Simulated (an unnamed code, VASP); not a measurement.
One calculation of SrMg, two programs

```xyz
2
Lattice="3.9000 0.0000 0.0000 0.0000 3.9000 0.0000 0.0000 0.0000 3.9000" Properties=species:S:1:pos:R:3 pbc="T T T"
Sr    1.9500    1.9500    1.9500
Mg    0.0000    0.0000    0.0000
```

Alike in both runs: task electric field gradients; functional LDA; k mesh 9 × 9 × 9; occupations tetrahedron; no spin polarisation.

```csv
,VASP,unnamed code
version,VASP 6.6.1,unnamed code
potentials or method,"VASP PAW LDA potentials, release 64 (Sr_sv, Mg), cutoff 520 eV","all-electron PAW with datasets made for the crystal, scalar-relativistic"
```

The unnamed code gave:

* gap on the k mesh at the Fermi level (eV): none
* pressure (GPa): 3.4

Question: Estimate VASP's values.

Answer: gap on the k mesh at the Fermi level (eV): none; pressure (GPa): 3.3.

LDA's correlation is that of Perdew and Zunger in VASP and of Perdew and Wang (1992) in the unnamed code. A gap of «none» marks a metal or a gap that the smearing closes. The unnamed code ran all-electron here, and VASP with PAW potentials. The unnamed code's warnings: tetrahedron derivatives may miss energy slope.

How long it took:

|  | VASP | unnamed code |
| --- | --- | --- |
| wall time | not given | 2.2 s |
| run on | 1 core | 1 thread |
| processor | Intel Xeon 8259CL | Arm Neoverse V2 |
| launch command | `mpirun -np 1 vasp_std > vasp.out` | `dft run input.yaml --threads 1 --pin off --max-ram 2048MiB --backend cpu --events-out ev --progress --plain --runs-dir out` |

Each time is that of a single run on a host shared with other jobs, which can slow it. A run may also have computed things that aren't shown. The unnamed code was a development build.
